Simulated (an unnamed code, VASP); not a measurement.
KI in VASP and in the unnamed code

```xyz
2
Lattice="0.0000 3.5029 3.5029 3.5029 0.0000 3.5029 3.5029 3.5029 0.0000" Properties=species:S:1:pos:R:3 pbc="T T T"
K     0.0000    0.0000    0.0000
I     3.5029    3.5029    3.5029
```

Alike in both runs: functional PBEsol; k mesh 6 × 6 × 6; occupations gaussian, width 0.02 eV; no spin polarisation.

The unnamed code relaxed the structure, and its values are those at the end. VASP's run is a single point on that final structure, the one shown.

```csv
,VASP,unnamed code
version,VASP 6.6.1,unnamed code
potentials or method,"VASP PAW PBE potentials, release 64 (K_sv, I)","scalar-relativistic, plane waves, PAW"
plane-wave cutoff (eV),500,420
valence electrons in the cell,16,26
```

|  | VASP | unnamed code | unnamed code less VASP |
| --- | --- | --- | --- |
| gap on the k mesh at the Fermi level (eV) | 3.87 | 3.87 | +0.006 |
| least direct gap on the mesh (eV) | 3.87 | 3.87 | +0.006 |
| pressure (GPa) | 0.1 | 0.0 | -0.04 |

VASP's potentials were made for PBE, not for PBEsol. VASP's potentials hold 16 valence electrons a cell and the unnamed code's 26, so a difference there can come from the potentials and not from the codes.

Neither program's run includes spin-orbit coupling.
